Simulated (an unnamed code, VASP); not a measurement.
# WS2: VASP beside the unnamed code

```
S W
1.0
     3.15379    0.00000    0.00000
    -1.57689    2.73126    0.00000
     0.00000    0.00000   30.29311
S W
6 3
Direct
  0.66667 0.33333 0.24758
  0.66667 0.33333 0.35156
  0.33333 0.66667 0.44801
  0.33333 0.66667 0.55199
  0.66667 0.33333 0.64844
  0.66667 0.33333 0.75242
  0.33333 0.66667 0.29957
  0.66667 0.33333 0.50000
  0.33333 0.66667 0.70043
```

Alike in both runs: task relaxation of the atoms; functional PBE; dispersion D3(BJ); k mesh 9 × 9 × 1; occupations gaussian, width 0.05 eV; no spin polarisation.

```csv
,VASP,unnamed code
version,VASP 6.6.1,unnamed code
potentials or method,"VASP PAW PBE potentials, release 64 (S, W_sv)","scalar-relativistic, plane waves, PAW"
plane-wave cutoff (eV),450,420
valence electrons in the cell,78,78
```

|  | VASP | unnamed code | unnamed code less VASP |
| --- | --- | --- | --- |
| gap on the k mesh at the Fermi level, each at its own relaxed structure (eV) | 1.25 | 1.24 | -0.003 |

The unnamed code's warnings: xc potential rough in thin density.

Spin-orbit coupling is off throughout.

Run times:

|  | VASP | unnamed code |
| --- | --- | --- |
| wall time | not given | 44 s |
| run on | 1 core | 1 thread |
| processor | Intel Xeon Platinum 8259CL (Skylake/Cascade Lake) | Arm Neoverse V1 |
| launch command | `mpirun -np 1 vasp_std > vasp.out` | `dft run input.yaml --threads 1 --pin off --max-ram 2560MiB --backend cpu --events-out ev --progress --plain --runs-dir out` |

Each run was timed once on a host shared with other jobs, which can slow it. The unnamed code's time covers its whole relaxation, of 2 steps. The unnamed code was a development build.
